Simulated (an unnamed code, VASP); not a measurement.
# GaSb5P: VASP beside the unnamed code

```
Ga Sb P
1.0
     0.00000    5.05304    5.05304
     5.05304    0.00000    5.05304
     5.05304    5.05304    0.00000
Ga Sb P
1 5 1
Direct
  0.25000 0.25000 0.25000
  0.64440 0.64440 0.64440
  0.64440 0.64440 0.06681
  0.64440 0.06681 0.64440
  0.06681 0.64440 0.64440
  0.00000 0.00000 0.00000
  0.50000 0.50000 0.50000
```

Alike in both runs: functional PBE; k mesh 3 × 3 × 3; occupations gaussian, width 0.2 eV; no spin polarisation.

The unnamed code relaxed the structure, and its values are those at the end. VASP's run is a single point on that final structure, the one shown.

|  | VASP | unnamed code |
| --- | --- | --- |
| version | VASP 6.6.1 | unnamed code |
| potentials or method | VASP PAW PBE potentials, release 64 (Ga_d, Sb, P) | scalar-relativistic, plane waves, PAW |
| plane-wave cutoff (eV) | 520 | 420 |
| valence electrons in the cell | 43 | 93 |

```tsv
	VASP	unnamed code	unnamed code less VASP
gap on the k mesh at the Fermi level (eV)	none	none	-
pressure (GPa)	0.1	0.1	-0.03
rms of the force components (eV/Å)	0.028	0.017	-0.0110
```

A gap of «none» marks a metal or a gap that the smearing closes. With one functional, cell and mesh, what is left measures potentials, basis and numerics. VASP's potentials hold 43 valence electrons a cell and the unnamed code's 93, so a difference there can come from the potentials and not from the codes.

Spin-orbit coupling is off throughout.

Cost of the runs:

- unnamed code: 35 s of wall time on 1 thread of an Arm Neoverse V2, started by `dft run input.yaml --threads 1 --pin off --max-ram 2560MiB --backend cpu --events-out ev --progress --plain --runs-dir out`.

Each run was timed once on a shared host, so it is rough. The unnamed code's time covers its whole relaxation, of 6 steps. The unnamed code was a development build. These times show the scale of the cost.
